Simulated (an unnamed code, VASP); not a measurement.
One calculation of PtICl, two programs

```
Pt I Cl
1.0
     3.81188    0.00000    0.00000
     0.00000    5.33615    0.00000
    -0.07341    0.00000    8.24668
Pt I Cl
2 2 2
Direct
  0.24871 0.25000 0.39415
  0.75129 0.75000 0.60585
  0.75326 0.25000 0.62542
  0.24674 0.75000 0.37458
  0.74386 0.25000 0.16029
  0.25614 0.75000 0.83971
```

Change from the starting cell: species swapped into the TiSCl type (P2_1/m, No. 11).

Alike in both runs: task relaxation of cell and atoms; functional PBE; k mesh 3 × 2 × 2; occupations gaussian, width 0.15 eV; no spin polarisation.

|  | VASP | unnamed code |
| --- | --- | --- |
| version | VASP 6.6.1 | unnamed code |
| potentials or method | VASP PAW PBE potentials, release 64 (Pt, I, Cl), cutoff 600 eV | scalar-relativistic, plane waves, PAW |
| valence electrons in the cell | 48 | 84 |

```csv
,VASP,unnamed code,unnamed code less VASP
"gap on the k mesh at the Fermi level, each at its own relaxed structure (eV)",none,none,-
relaxed volume (Å³/atom),28.18,27.16,-1.022
relaxed cell length with the largest relative difference (Å),7.603,7.323,-0.2801
```

A gap of «none» marks a metal or a gap that the smearing closes. VASP's potentials hold 48 valence electrons a cell and the unnamed code's 84, so a difference there can come from the potentials and not from the codes.

The k mesh is coarse, so the values compare programs but aren't converged. Spin-orbit coupling is off throughout.

How long it took:

|  | VASP | unnamed code |
| --- | --- | --- |
| wall time | not given | 63 s |
| run on | 1 core | 1 thread |
| processor | Intel Xeon 8259CL | Intel Xeon at 2.7 GHz |
| launch command | `mpirun -np 1 vasp_std > vasp.out` | `dft run input.yaml --threads 1 --pin off --max-ram 2560MiB --backend cpu --events-out ev --progress --plain --runs-dir out` |

Each time is that of a single run on a host shared with other jobs, which can slow it. The unnamed code's time covers its whole relaxation, of 7 steps. The unnamed code was a development build.
